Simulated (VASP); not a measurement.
## Pt: single point with r2SCAN

Pt:

```
Pt
1.0
     0.00000    1.96000    1.96000
     1.96000    0.00000    1.96000
     1.96000    1.96000    0.00000
Pt
1
Direct
  0.00000 0.00000 0.00000
```

- Program: VASP 6.6.1
- Task: single point
- Functional: r2SCAN
- Potentials or basis: VASP PAW PBE potentials, release 64 (Pt)
- Cutoff: 550 eV
- k mesh: 8 × 8 × 8
- Occupations: gaussian, width 0.05 eV
- Spin: non-collinear spin, zero start, spin-orbit coupling
- Starting moments: [[0.0, 0.0, 0.0]] μB
- Dipole correction: no
- Further INCAR settings: ALGO = Normal; EDIFF = 1e-06; NBANDS = 21

```json
{"Pressure": "5.7 GPa", "Net moment": "0.00 μB per cell", "Valence electrons inside the program's atomic spheres": "Pt 9.30"}
```

Moments on the atoms (μB; x, y, z):
```
Pt  0.00 0.00 0.00
```

Run time: 88 s on 1 thread of Intel Xeon 8481C, on a shared host, peak memory 0.22 GiB.

Caveat: the cell stands under pressure; the PAW data sets were made with another functional, which shifts forces and pressure a little.
